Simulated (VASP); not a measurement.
ScAlN2, 4 atoms in the cell. The structure is trigonal, space group P3m1 (No. 156). Conventional cell: a = 3.377 Å, b = 3.377 Å, c = 5.251 Å, α = 90.00°, β = 90.00°, γ = 120.00°. Al (site symmetry 3m) has 4 N at 1.91 to 2.01 Å within 2.5 Å. Sc (site symmetry 3m) has 4 N at 2.05 to 2.19 Å within 2.7 Å. Within 2.5 Å of N (site symmetry 3m) lie 1 Al at 1.91 Å and 3 Sc at 2.05 Å. N (site symmetry 3m) has 3 Al at 2.01 Å and 1 Sc at 2.19 Å within 2.7 Å. 

```yaml
Program: VASP 6.6.1
Task: single point
Functional: PBE
Potentials_or_basis: VASP PAW PBE potentials, release 64 (Al, Sc_sv, N)
Cutoff: 600 eV
k_mesh: 6 × 6 × 2
Occupations: gaussian, width 0.01 eV
Spin: no spin polarisation
Dipole_correction: no
Further_INCAR_settings: ALGO = Normal; EDIFF = 1e-06; NBANDS = 20
```

Potentials or basis: VASP PAW PBE potentials, release 64 (Al, Sc_sv, N).

The run is started by

```console
$ cat potpaw_PBE.64/Al/POTCAR potpaw_PBE.64/Sc_sv/POTCAR potpaw_PBE.64/N/POTCAR > POTCAR
$ mpirun -np 1 vasp_std > vasp.out
```

Hardware: 1 thread of Intel(R) Xeon(R) 6975P-C (Granite Rapids), on a shared host.

Q: How long does it take, and how much memory?

A: Run time: 10 s on 1 thread of Intel(R) Xeon(R) 6975P-C (Granite Rapids) (shared host), peak memory 0.18 GiB. Counts: scf iterations 14, k points 14.
